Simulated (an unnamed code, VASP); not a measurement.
# Two plane-wave programs on HfO2

```xyz
3
Lattice="3.2321 0.0000 0.0000 -1.6161 2.7991 0.0000 0.0000 0.0000 29.2760" Properties=species:S:1:pos:R:3 pbc="T T T"
Hf    0.0000    0.0000    9.0000
O     0.0000    1.8661    9.9596
O     1.6161    0.9330    8.0404
```

Alike in both runs: task single point; functional r2SCANh; k mesh 6 × 6 × 1; no spin polarisation.

```csv
,VASP,unnamed code
version,VASP 6.6.1,unnamed code
potentials or method,"VASP PAW PBE potentials, release 64 (Hf_pv, O)","plane waves, PAW"
plane-wave cutoff (eV),520,500
occupations,"gaussian, width 0.01 eV",fixed
valence electrons in the cell,22,38
```

The unnamed code gave:

```
gap on the k mesh at the Fermi level (eV) : 6.38
rms of the force components (eV/Å)        : 0.055
```

**Question.** Estimate VASP's values.

**Answer.** gap on the k mesh at the Fermi level (eV): 6.37; rms of the force components (eV/Å): 0.165.

VASP's potentials were made for PBE, not for r2SCANh. Atom by atom the forces differ by 0.110 eV/Å (rms over components). VASP's potentials hold 22 valence electrons a cell and the unnamed code's 38, so a difference there can come from the potentials and not from the codes. The unnamed code's warnings: stress exchange threshold loose, stress scf threshold loose, xc potential rough in thin density.

Neither program's run includes spin-orbit coupling.

Time and hardware:

|  | VASP | unnamed code |
| --- | --- | --- |
| wall time | not given | 67 s |
| run on | 1 core | 2 threads |
| processor | Intel Xeon Platinum 8375C (Ice Lake) | AMD EPYC 7R13 (Zen 3) |
| GPUs | none | 1 NVIDIA H100 GPU |
| launch command | `mpirun -np 1 vasp_std > vasp.out` | not recorded |

Each run was timed once on a shared host, so it is rough. A time includes anything else that the run computed. The unnamed code was a development build.
